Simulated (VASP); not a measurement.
CuRu14 (a cell with a defect), 15 atoms in the cell. The cell holds a defect, 15 atoms: a = 5.445 Å, b = 5.445 Å, c = 8.574 Å, α = 90.00°, β = 90.00°, γ = 120.00°. 

| Quantity | Value |
| --- | --- |
| Program | VASP 6.6.1 |
| Task | single point |
| Functional | PBE |
| Potentials or basis | VASP PAW PBE potentials, release 64 (Ru_pv, Cu) |
| Cutoff | 520 eV |
| k mesh | 4 × 4 × 2 |
| Occupations | methfessel-paxton, width 0.1 eV |
| Spin | no spin polarisation |
| Dipole correction | no |
| Further INCAR settings | ALGO = Normal; EDIFF = 1e-06; NBANDS = 116 |

Potentials or basis: VASP PAW PBE potentials, release 64 (Ru_pv, Cu).

The run is started by

```bash
$ cat potpaw_PBE.64/Ru_pv/POTCAR potpaw_PBE.64/Cu/POTCAR > POTCAR
$ mpirun -np 1 vasp_std > vasp.out
```

Hardware: 1 thread of Intel Xeon 8259CL, with other jobs on the host.

Q: Estimate the wall time of this run.

A: Wall time 39 min on 1 thread of Intel Xeon 8259CL (shared host), peak memory 0.49 GiB. Counts: scf iterations 22, k points 20.
